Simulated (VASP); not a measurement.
# NaZr3 (I4/mmm) in VASP: single point with PBE

Aim: the single point of NaZr3 with PBE.

Program: VASP 6.6.1. These are calculated values, not measurements. Logs are shortened: lines on timing, memory, paths and dates and some standing lists are left out, and cuts for length are marked.

### 1 The cell of the first run

The structure is tetragonal, space group I4/mmm (No. 139). The conventional cell has a = 4.521 Å, b = 4.521 Å, c = 9.147 Å, α = 90.00°, β = 90.00°, γ = 90.00°. Within 4.2 Å of Na (site symmetry 4/mmm) lie 12 Zr at 3.20 to 3.22 Å. Within 4.2 Å of Zr (site symmetry 4/mmm) lie 4 Na at 3.20 Å and 8 Zr at 3.22 Å. Within 4.2 Å of Zr (site symmetry -4m2) lie 8 Zr at 3.20 to 3.22 Å and 4 Na at 3.22 Å.

### 2 Single point, PBE

File INCAR:

```
SYSTEM = NaZr3
  PREC = Accurate
  ENCUT = 520
  EDIFF = 1E-7
  ISMEAR = 0
  SIGMA = 0.1
  LREAL = .FALSE.
  LASPH = .TRUE.
  NELM = 60
  ALGO = Fast
  ISIF = 2
  LWAVE = .FALSE.
  LCHARG = .FALSE.
  GGA = PE
  NBANDS = 30
```

File KPOINTS:

```
regular mesh
0
G
  14 14 14
  0 0 0
```

File POSCAR:

```
NaZr3
1.0
   -2.2605618871      2.2605618871      4.5736378749
    2.2605618871     -2.2605618871      4.5736378749
    2.2605618871      2.2605618871     -4.5736378749
Na Zr
1 3
Direct
    0.0000000000      0.0000000000      0.0000000000
    0.5000000000      0.5000000000      0.0000000000
    0.2500000000      0.7500000000      0.5000000000
    0.7500000000      0.2500000000      0.5000000000
```

Potentials or basis: VASP PAW PBE potentials, release 64 (Na_pv, Zr_sv).

Started as:

```bash
cat potpaw_PBE.64/Na_pv/POTCAR potpaw_PBE.64/Zr_sv/POTCAR > POTCAR
mpirun -np 1 vasp_std > vasp.out
```

OUTCAR:

```text
SYSTEM = NaZr3
   PREC = Accurate
   ENCUT = 520
   EDIFF = 1E-7
   ISMEAR = 0
   LREAL = .FALSE.
   LASPH = .TRUE.
   NELM = 60
   ISIF = 2
   GGA = PE

 ion  position               nearest neighbor table
   1  0.000  0.000  0.000-   2 3.20   2 3.20   2 3.20   2 3.20   4 3.22   3 3.22   4 3.22   3 3.22
                             4 3.22   4 3.22   3 3.22   3 3.22
   2  0.500  0.500  0.000-   1 3.20   1 3.20   1 3.20   1 3.20   4 3.22   3 3.22   4 3.22   3 3.22
                             3 3.22   3 3.22   4 3.22   4 3.22
   3  0.250  0.750  0.500-   4 3.20   4 3.20   4 3.20   4 3.20   2 3.22   1 3.22   2 3.22   1 3.22
                             1 3.22   1 3.22   2 3.22   2 3.22
   4  0.750  0.250  0.500-   3 3.20   3 3.20   3 3.20   3 3.20   2 3.22   1 3.22   2 3.22   1 3.22
                             2 3.22   2 3.22   1 3.22   1 3.22

  LATTYP: Found a body centered tetragonal cell.
 ALAT       =     4.5211237742
 C/A-ratio  =     2.0232305521

  Lattice vectors:

 A1 = (  -2.2605618871,   2.2605618871,   4.5736378749)
 A2 = (   2.2605618871,  -2.2605618871,   4.5736378749)
 A3 = (   2.2605618871,   2.2605618871,  -4.5736378749)

Analysis of symmetry for initial positions (statically):
=====================================================================
 Subroutine PRICEL returns:
 Original cell was already a primitive cell.

 Routine SETGRP: Setting up the symmetry group for a
 body centered tetragonal supercell.

 Subroutine GETGRP returns: Found 16 space group operations
 (whereof 16 operations were pure point group operations)
 out of a pool of 16 trial point group operations.

The static configuration has the point symmetry D_4h.

Analysis of symmetry for dynamics (positions and initial velocities):
=====================================================================
 Subroutine PRICEL returns:
 Original cell was already a primitive cell.

 Routine SETGRP: Setting up the symmetry group for a
 body centered tetragonal supercell.

 Subroutine GETGRP returns: Found 16 space group operations
 (whereof 16 operations were pure point group operations)
 out of a pool of 16 trial point group operations.

The dynamic configuration has the point symmetry D_4h.

 Subroutine INISYM returns: Found 16 space group operations
 (whereof 16 operations are pure point group operations),
 and found     1 'primitive' translations

----------------------------------------------------------------------------------------

                                     Primitive cell

  volume of cell :      93.4877

  direct lattice vectors                    reciprocal lattice vectors
    -2.260561887  2.260561887  4.573637875     0.000000000  0.221183947  0.109322166
     2.260561887 -2.260561887  4.573637875     0.221183947  0.000000000  0.109322166
     2.260561887  2.260561887 -4.573637875     0.221183947  0.221183947  0.000000000

  length of vectors
     5.580183106  5.580183106  5.580183106     0.246725909  0.246725909  0.312801337

  position of ions in fractional coordinates (direct lattice)
     0.000000000  0.000000000  0.000000000
     0.500000000  0.500000000  0.000000000
     0.250000000  0.750000000  0.500000000
     0.750000000  0.250000000  0.500000000

  ion indices of the primitive-cell ions
   primitive index   ion index
                 1           1
                 2           2
                 3           3
                 4           4

----------------------------------------------------------------------------------------

 KPOINTS: regular mesh

Automatic generation of k-mesh.
 Grid dimensions read from file:
 generate k-points for:   14   14   14

 Generating k-lattice:

  Cartesian coordinates                     Fractional coordinates (reciprocal lattice)
     0.000000000  0.015798853  0.007808726     0.071428571  0.000000000 -0.000000000
     0.015798853  0.000000000  0.007808726     0.000000000  0.071428571 -0.000000000
     0.015798853  0.015798853  0.000000000     0.000000000  0.000000000  0.071428571

  Length of vectors
     0.017623279  0.017623279  0.022342953

  Shift w.r.t. Gamma in fractional coordinates (k-lattice)
     0.000000000  0.000000000  0.000000000

 Subroutine IBZKPT returns following result:
 ===========================================

 Found    244 irreducible k-points:

 Following reciprocal coordinates:
            Coordinates               Weight
  0.000000  0.000000  0.000000      1.000000
  0.071429 -0.000000  0.000000      8.000000
  0.142857 -0.000000  0.000000      8.000000
  0.214286  0.000000 -0.000000      8.000000
  0.285714 -0.000000  0.000000      8.000000
  0.357143  0.000000  0.000000      8.000000
[... 16 lines left out ...]
  0.214286  0.142857 -0.000000     16.000000
  0.285714  0.142857  0.000000     16.000000
 [... further k-points ...]
   k-points           NKPTS =    244   k-points in BZ     NKDIM =    244   number of bands    NBANDS=     30
   number of dos      NEDOS =    301   number of ions     NIONS =      4
   total plane-waves  NPLWV =  74088
   dimension x,y,z NGX =    42 NGY =   42 NGZ =   42
   dimension x,y,z NGXF=    84 NGYF=   84 NGZF=   84
   ions per type =               1   3
   NGX,Y,Z   is equivalent  to a cutoff of  12.51, 12.51, 12.51 a.u.
   NGXF,Y,Z  is equivalent  to a cutoff of  25.03, 25.03, 25.03 a.u.
 SYSTEM =  NaZr3
   PREC   = accura    normal or accurate (medium, high low for compatibility)
   ISTART =      0    job   : 0-new  1-cont  2-samecut
   ICHARG =      2    charge: 1-file 2-atom 10-const
   ISPIN  =      1    spin polarized calculation?
   LNONCOLLINEAR =      F non collinear calculations
   LSORBIT =      F    spin-orbit coupling
   LASPH  =      T    aspherical Exc in radial PAW
   ENCUT  =  520.0 eV  38.22 Ry    6.18 a.u.  10.38 10.38 10.38*2*pi/ulx,y,z
   NELM   =     60;   NELMIN=  2; NELMDL= -5     # of ELM steps
   EDIFF  = 0.1E-06   stopping-criterion for ELM
   LREAL  =      F    real-space projection
   EDIFFG = 0.1E-05   stopping-criterion for IOM
   NSW    =      0    number of steps for IOM
   IBRION =     -1    ionic relax: 0-MD 1-quasi-New 2-CG
   NFREE  =      0    steps in history (QN), initial steepest desc. (CG)
   ISIF   =      2    stress and relaxation
   ISYM   =      2    0-nonsym 1-usesym 2-fastsym
   POTIM  = 0.5000    time-step for ionic-motion
   TEBEG  =    0.0;   TEEND  =   0.0 temperature during run
   PSTRESS=    0.0 pullay stress
   NELECT =      43.0000    total number of electrons
   NUPDOWN=      -1.0000    fix difference up-down
   EMIN   =  10.00;   EMAX   =-10.00  energy-range for DOS
   EFERMI =   0.00;   METHOD = LEGACY
   ISMEAR =     0;   SIGMA  =   0.10  broadening in eV -4-tet -1-fermi 0-gaus
   EFERMI_NEDOS =   21; number of points for ismear=-14 and -15
   IALGO  =     68    algorithm
   IMIX   =      4    mixing-type and parameters
     AMIX     =   0.40;   BMIX     =  1.00
     AMIX_MAG =   1.60;   BMIX_MAG =  1.00
  volume/ion in A,a.u.               =      23.37       157.72
  Fermi-wavevector in a.u.,A,eV,Ry     =   1.263706  2.388059 21.727871  1.596953
  Thomas-Fermi vector in A             =   2.397049
   LORBIT       =      0    0 simple, 1 ext, 2 COOP (PROOUT), +10 PAW based schemes
   GGA     = PE    functional components
   LHFCALC =     F    Hartree Fock is set to
   AEXX    =    0.0000 exact exchange contribution
   IVDW    =     0    specifies the selected vdW correction
   LEPSILON=     F    determine dielectric tensor
   LRPA    =     F    only Hartree local field effects (RPA)
 non-spin polarized calculation
 RMM-DIIS sequential band-by-band and
 Gauss-broadening in eV      SIGMA  =   0.10
  energy-cutoff  :      520.00
  volume of cell :       93.49
 maximum number of plane-waves:      2545
 NGX is ok and might be reduce to    42

 number of electron      43.0000005 magnetization

 Free energy of the ion-electron system (eV)
  ---------------------------------------------------
  ext. energy  EPLUGINS =         0.00000000
  ---------------------------------------------------
  free energy    TOTEN  =       -25.01015303 eV

  energy without entropy =      -24.98719584  energy(sigma->0) =      -24.99867444

 E-fermi :   6.8351     XC(G=0): -10.3383

 val. band max:        6.8323100377   @ k =   0.3571   0.2857   0.0714
 cond. band min:       6.8352236766   @ k =   0.5000   0.2857   0.0714
 fundamental gap:      0.0029136389
 Fermi energy:         6.8351483861

 k-point     1 :       0.0000    0.0000    0.0000
  band No.  band energies     occupation
      1     -41.8734      2.00000
      2     -41.7481      2.00000
      3     -41.7145      2.00000
      4     -20.1432      2.00000
      5     -20.0369      2.00000
      6     -20.0369      2.00000
[... 22 lines left out ...]
     29      10.1512      0.00000
     30      10.1512      0.00000

 k-point     2 :       0.0714   -0.0000    0.0000
  band No.  band energies     occupation
      1     -41.8716      2.00000
      2     -41.7493      2.00000
      3     -41.7152      2.00000
      4     -20.1417      2.00000
      5     -20.0340      2.00000
      6     -20.0324      2.00000
[... 22 lines left out ...]
     29      10.0873      0.00000
     30      10.4719      0.00000

 k-point     3 :       0.1429   -0.0000    0.0000
  band No.  band energies     occupation
      1     -41.8661      2.00000
      2     -41.7528      2.00000
      3     -41.7172      2.00000
      4     -20.1356      2.00000
      5     -20.0258      2.00000
      6     -20.0240      2.00000
[... 22 lines left out ...]
     29       9.9406      0.00000
     30      10.7814      0.00000

 k-point     4 :       0.2143    0.0000   -0.0000
  band No.  band energies     occupation
      1     -41.8573      2.00000
      2     -41.7585      2.00000
      3     -41.7201      2.00000
      4     -20.1226      2.00000
      5     -20.0236      2.00000
      6     -20.0135      2.00000
[... 616 lines left out ...]
     29       9.9853      0.00000
     30      10.8579      0.00000

 k-point    23 :       0.2143    0.1429   -0.0000
  band No.  band energies     occupation
      1     -41.8482      2.00000
      2     -41.7622      2.00000
      3     -41.7256      2.00000
      4     -20.1274      2.00000
      5     -20.0660      2.00000
      6     -20.0089      2.00000
[... 22 lines left out ...]
     29      10.0852      0.00000
     30      10.4333      0.00000

 k-point    24 :       0.2857    0.1429    0.0000
  band No.  band energies     occupation
      1     -41.8373      2.00000
      2     -41.7694      2.00000
      3     -41.7291      2.00000
      4     -20.1167      2.00000
      5     -20.0736      2.00000
      6     -20.0047      2.00000
[... 22 lines left out ...]
     29      10.1286      0.00000
     30      10.2983      0.00000

 [... further k-points ...]

------------------------ aborting loop because EDIFF is reached ----------------------------------------

  FORCE on cell =-STRESS in cart. coord.  units (eV):
  Direction    XX          YY          ZZ          XY          YZ          ZX
  --------------------------------------------------------------------------------------
  -------------------------------------------------------------------------------------
  Total        0.0058276      0.0058276     -0.0176519      0.0000000      0.0000000      0.0000000
  in kB        0.0998721      0.0998721     -0.3025149      0.0000000      0.0000000      0.0000000
  external PRESSURE =      -0.0342569 kB  Pullay stress =       0.0000000 kB

 VOLUME and BASIS-vectors are now :
 -----------------------------------------------------------------------------
  energy-cutoff  :      520.00
  volume of cell :       93.49
      direct lattice vectors                 reciprocal lattice vectors
    -2.260561887  2.260561887  4.573637875     0.000000000  0.221183947  0.109322166
     2.260561887 -2.260561887  4.573637875     0.221183947  0.000000000  0.109322166
     2.260561887  2.260561887 -4.573637875     0.221183947  0.221183947  0.000000000

 POSITION                                       TOTAL-FORCE (eV/Angst)
 -----------------------------------------------------------------------------------
      0.00000      0.00000      0.00000         0.000000     -0.000000     -0.000000
      0.00000      0.00000      4.57364         0.000000     -0.000000     -0.000000
      2.26056     -0.00000      2.28682        -0.000000      0.000000     -0.000000
     -0.00000      2.26056      2.28682        -0.000000      0.000000      0.000000
 -----------------------------------------------------------------------------------
    total drift:                               -0.000000      0.000000      0.000000

  FREE ENERGIE OF THE ION-ELECTRON SYSTEM (eV)
  ---------------------------------------------------
  free  energy   TOTEN  =       -25.0101530287 eV

  energy  without entropy=      -24.9871958437  energy(sigma->0) =      -24.99867444
```

It took 34 min on 1 thread of Intel Xeon 6975P-C (Granite Rapids), shared host; peak memory 0.67 GiB.

What came out:

```yaml
Free_energy: -25.0102 eV
Pressure: 0.0 GPa
Band_gap_on_the_k_mesh: zero (an odd number of electrons rules out a gap without spin polarisation)
```

Levels at points of the mesh, in eV from the Fermi level:
```tsv
k point	band 18	band 19	band 20	band 21	band 22	band 23	band 24	band 25	band 26	band 27
(0.00, 0.00, 0.00)	-1.59	-1.21	-0.28	-0.28	-0.08	0.43	0.43	2.38	2.58	2.93
(0.50, 0.00, 0.00)	-1.13	-0.80	-0.56	-0.27	-0.21	0.77	0.80	0.87	1.19	1.96
(0.50, 0.50, 0.00)	-1.78	-1.10	-0.33	-0.04	0.40	1.02	1.13	1.26	1.34	1.76
(0.50, 0.50, 0.50)	-2.37	-1.54	-1.15	-1.15	-0.78	1.31	1.45	2.67	2.67	2.98
```
